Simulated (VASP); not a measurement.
# GaP in VASP: a series of runs, part 2 of 2

VASP 6.6.1. Earlier steps stand in the parts before.

### Step 4. Single point, PBE+D3(BJ)

This run uses another cell than the first one.

The input, INCAR:

```
SYSTEM = GaP
PREC = Accurate
ENCUT = 400
EDIFF = 1E-6
ISMEAR = 0
SIGMA = 0.02
LREAL = .FALSE.
LASPH = .TRUE.
NELM = 120
ALGO = Normal
ISIF = 2
LWAVE = .FALSE.
LCHARG = .FALSE.
LDIPOL = .TRUE.
IDIPOL = 3
DIPOL = 0.5 0.5 0.500
GGA = PE
IVDW = 12
NBANDS = 16
GGA_COMPAT = .FALSE.
NELMDL = -8
```

The input, KPOINTS:

```
Automatic mesh
0
G
  9 9 1
  0 0 0
```

The input, POSCAR:

```
GaP
1.0
    4.0360000000      0.0000000000      0.0000000000
   -2.0180000000      3.4952785297      0.0000000000
    0.0000000000      0.0000000000     28.0000000000
Ga P
1 1
Direct
    0.3333333333      0.6666666667      0.5153035714
    0.6666666667      0.3333333333      0.4846964286
```

Potentials or basis: VASP PAW PBE potentials, release 64 (Ga_d, P).

Command:

```console
$ cat potpaw_PBE.64/Ga_d/POTCAR potpaw_PBE.64/P/POTCAR > POTCAR
$ mpirun -np 1 vasp_std > vasp.out
```

OUTCAR:

```text
SYSTEM = GaP
   PREC = Accurate
   ENCUT = 400
   EDIFF = 1E-6
   ISMEAR = 0
   LREAL = .FALSE.
   LASPH = .TRUE.
   NELM = 120
   ISIF = 2
   GGA = PE
   IVDW = 12
   NELMDL = -8
 IVDW          = 12

 ion  position               nearest neighbor table
   1  0.333  0.667  0.515-   2 2.48   2 2.48   2 2.48
   2  0.667  0.333  0.485-   1 2.48   1 2.48   1 2.48

  LATTYP: Found a hexagonal cell.
 ALAT       =     4.0360000000
 C/A-ratio  =     6.9375619425

  Lattice vectors:

 A1 = (   4.0360000000,   0.0000000000,   0.0000000000)
 A2 = (  -2.0180000000,   3.4952785297,   0.0000000000)
 A3 = (   0.0000000000,   0.0000000000,  28.0000000000)

Analysis of symmetry for initial positions (statically):
=====================================================================
 Subroutine PRICEL returns:
 Original cell was already a primitive cell.

 Routine SETGRP: Setting up the symmetry group for a
 hexagonal supercell.

 Subroutine GETGRP returns: Found  6 space group operations
 (whereof  6 operations were pure point group operations)
 out of a pool of 24 trial point group operations.

The static configuration has the point symmetry C_3v.

[... 156 lines left out ...]
 fundamental gap:      1.1875116542
 Fermi energy:        -3.8855712557

 k-point     1 :       0.0000    0.0000    0.0000
  band No.  band energies     occupation
      1     -18.3280      2.00000
      2     -18.2657      2.00000
      3     -18.2657      2.00000
      4     -18.1628      2.00000
      5     -18.1628      2.00000
      6     -14.2239      2.00000
[... 205 lines left out ...]
      3     -18.2722      2.00000
      4     -18.1706      2.00000
      5     -18.1412      2.00000
      6     -12.5981      2.00000
[... 8 lines left out ...]
     15       3.6113      0.00000
     16       4.1170      0.00000

------------------------ aborting loop because EDIFF is reached ----------------------------------------

 vacuum level on the upper side and lower side of the slab       (xc-potential included)        -0.694         0.675

 Edisp (eV)   -0.23330

 E8    (eV) :    -0.1054

  FORCE on cell =-STRESS in cart. coord.  units (eV):
  Direction    XX          YY          ZZ          XY          YZ          ZX
  --------------------------------------------------------------------------------------
  -------------------------------------------------------------------------------------
  Total      -3.13015    -3.13015    -1.45097     0.00000     0.00000     0.00000
  in kB     -12.69651   -12.69651    -5.88542     0.00000     0.00000     0.00000
  external pressure =      -10.43 kB  Pullay stress =        0.00 kB

 VOLUME and BASIS-vectors are now :
 -----------------------------------------------------------------------------
  energy-cutoff  :      400.00
  volume of cell :      394.99
      direct lattice vectors                 reciprocal lattice vectors
     4.036000000  0.000000000  0.000000000     0.247770069  0.143050116  0.000000000
    -2.018000000  3.495278530  0.000000000     0.000000000  0.286100233  0.000000000
     0.000000000  0.000000000 28.000000000     0.000000000  0.000000000  0.035714286

 POSITION                                       TOTAL-FORCE (eV/Angst)
 -----------------------------------------------------------------------------------
     -0.00000      2.33019     14.42850        -0.000000     -0.000000     -1.629149
      2.01800      1.16509     13.57150         0.000000      0.000000      1.629149
 -----------------------------------------------------------------------------------
    total drift:                                0.000005     -0.000002      0.001644

  FREE ENERGIE OF THE ION-ELECTRON SYSTEM (eV)
  ---------------------------------------------------
  free  energy   TOTEN  =        -8.0518039495 eV

  energy  without entropy=       -8.0518039495  energy(sigma->0) =       -8.05180395

 vacuum level on the upper side and lower side of the slab         0.245         1.642
```

OSZICAR:

```text
N       E                     dE             d eps       ncg     rms          rms(c)
DAV:   1     0.670016327418E+02    0.67002E+02   -0.62813E+03   480   0.651E+02
DAV:   2    -0.125085000200E+01   -0.68252E+02   -0.66523E+02   488   0.151E+02
DAV:   3    -0.805115777393E+01   -0.68003E+01   -0.67445E+01   512   0.469E+01
[... 18 lines left out ...]
DAV:  22    -0.781848198975E+01   -0.22726E-04   -0.75407E-07   416   0.391E-03    0.582E-04
DAV:  23    -0.781849783944E+01   -0.15850E-04   -0.76137E-07   368   0.286E-03    0.443E-04
DAV:  24    -0.781850455280E+01   -0.67134E-05   -0.19006E-07   376   0.160E-03    0.455E-04
DAV:  25    -0.781850666983E+01   -0.21170E-05   -0.39822E-08   368   0.674E-04    0.174E-04
DAV:  26    -0.781850724445E+01   -0.57461E-06   -0.59022E-09   344   0.390E-04
   1 F= -.80518039E+01 E0= -.80518039E+01  d E =-.408001E-16
```

stdout:

```text
POSCAR found type information on POSCAR GaP
 POSCAR found :  2 types and       2 ions
 scaLAPACK will be used
 LDA part: xc-table for (Slater+PW92), standard interpolation
 POSCAR, INCAR and KPOINTS ok, starting setup
 FFT: planning ... GRIDC
 FFT: planning ... GRID_SOFT
 FFT: planning ... GRID
 WAVECAR not read
 entering main loop
```

It took 1.8 min on 1 thread of Intel Xeon 8481C, shared host; peak memory 0.41 GiB.

What came out:

```
Free energy                : -8.0518 eV
Largest force              : 1.629 eV/Å
Band gap on the k mesh     : 1.19 eV (least direct gap 1.43 eV)
Dispersion energy per atom : -0.117 eV
```

Forces on the atoms (eV/Å):
```
Ga   0.000  0.000 -1.629
P    0.000  0.000  1.629
```

### Step 5. Overview

```tsv
cell	gap on the mesh (eV)	largest force (eV/Å)
a = 3.787, b = 3.787, c = 28.000 Å, angles 90.0, 90.0, 120.0°, 2 atoms, atomic positions A	2.27	0.23
a = 3.986, b = 3.986, c = 28.000 Å, angles 90.0, 90.0, 120.0°, 2 atoms, atomic positions A	0.97	0.02
a = 4.036, b = 4.036, c = 28.000 Å, angles 90.0, 90.0, 120.0°, 2 atoms, atomic positions B	1.19	1.63
```

Alike in all rows: task single point; level PBE+D3(BJ); potentials or basis VASP PAW PBE potentials, release 64 (Ga_d, P); no spin polarisation; k mesh 9 × 9 × 1; cutoff (eV) 400; smearing gaussian 0.02 eV.

Total energies depend on the potentials used, so only differences within one code and one set of settings carry meaning.
